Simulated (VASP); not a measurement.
A run of VASP 6.6.1:

File POSCAR:

```
K8Ta7CdO24
1.0
    7.9708780000      0.0000000000      0.0000000000
    0.0000000000      7.9708780000      0.0000000000
    0.0000000000      0.0000000000      7.9708780000
K Cd Ta O
8 1 7 24
Direct
    0.0039110000      0.0030270000      0.0027720000
    0.0035480000      0.0026740000      0.4970760000
    0.0037320000      0.4972260000      0.0023320000
    0.0033690000      0.4968970000      0.4970500000
    0.4980870000      0.0025990000      0.0026760000
    0.4979970000      0.0025030000      0.4967030000
    0.4979630000      0.4970780000      0.0023230000
    0.4976240000      0.4966620000      0.4966600000
    0.2506690000      0.2498780000      0.2497250000
    0.2503040000      0.2502500000      0.7497100000
    0.2514840000      0.7497980000      0.2487570000
    0.2507640000      0.7503710000      0.7490130000
    0.7507860000      0.2492240000      0.2505800000
    0.7502150000      0.2497680000      0.7503760000
    0.7513930000      0.7492490000      0.2496780000
    0.7507400000      0.7498200000      0.7496770000
    0.2574320000      0.2450080000      0.9868990000
    0.2557670000      0.2427160000      0.5125670000
    0.2508070000      0.7478810000      0.9990210000
    0.2509850000      0.7499410000      0.5031450000
    0.7508270000      0.2497090000      0.9962760000
    0.7524990000      0.2498970000      0.5003780000
    0.7502910000      0.7504780000      0.9991600000
    0.7502110000      0.7503790000      0.5002500000
    0.9877880000      0.2567100000      0.2419780000
    0.0001220000      0.2497780000      0.7493130000
    0.9973680000      0.7504460000      0.2495460000
    0.0002680000      0.7493020000      0.7502240000
    0.5135980000      0.2559040000      0.2442190000
    0.5041680000      0.2498550000      0.7484420000
    0.5014950000      0.7510580000      0.2495630000
    0.5013600000      0.7492990000      0.7502880000
    0.2443600000      0.9869610000      0.2549760000
    0.2508270000      0.9964200000      0.7512130000
    0.2446890000      0.5128060000      0.2578160000
    0.2508690000      0.5004700000      0.7498930000
    0.7499450000      0.9992120000      0.2498440000
    0.7513270000      0.9992900000      0.7491200000
    0.7498380000      0.5033280000      0.2498190000
    0.7513580000      0.5003940000      0.7492100000
```

Contents of INCAR.step1:

```
SYSTEM = K8Ta7CdO24
ALGO = Normal ; EDIFF = 1E-4
ENCUT = 520 ; GGA = PE
ISMEAR = -1 ; ISYM = 0
LASPH = .True. ; LCHARG = .False.
LREAL = Auto ; LWAVE = .True.
NBANDS = 178 ; NELECT = 306.0
NELM = 60 ; PREC = Accurate
SIGMA = 0.05
```

The input INCAR.step2:

```
SYSTEM = K8Ta7CdO24
ALGO = Normal ; EDIFF = 1E-7
ENCUT = 520 ; ISIF = 2
ISMEAR = -1 ; ISTART = 1
ISYM = 0 ; LASPH = .True.
LCHARG = .False. ; LMIXTAU = .True.
LREAL = Auto ; LWAVE = .False.
METAGGA = R2SCAN ; NBANDS = 178
NELECT = 306.0 ; NELM = 60
PREC = Accurate ; SIGMA = 0.05
```

KPOINTS

```
Automatic mesh
0
Gamma
  1 1 1
  0.25 0.25 0.25
```

Potentials or basis: VASP PAW PBE potentials, release 64 (K_sv, Cd, Ta_pv, O).

Launch:

```sh
$ cat potpaw_PBE.64/K_sv/POTCAR potpaw_PBE.64/Cd/POTCAR potpaw_PBE.64/Ta_pv/POTCAR potpaw_PBE.64/O/POTCAR > POTCAR
$ cp INCAR.step1 INCAR
$ mpirun -np 1 vasp_std > vasp.out
$ cp INCAR.step2 INCAR
$ mpirun -np 1 vasp_std > vasp.out
```

Hardware: 1 thread of Oxide Virtual Turin-like Processor, with other jobs on the host.

**Question.** How long does it take, and how much memory?

**Answer.** Wall time 44 min on 1 thread of Oxide Virtual Turin-like Processor (shared host), peak memory 0.66 GiB. Counts: k points 4.
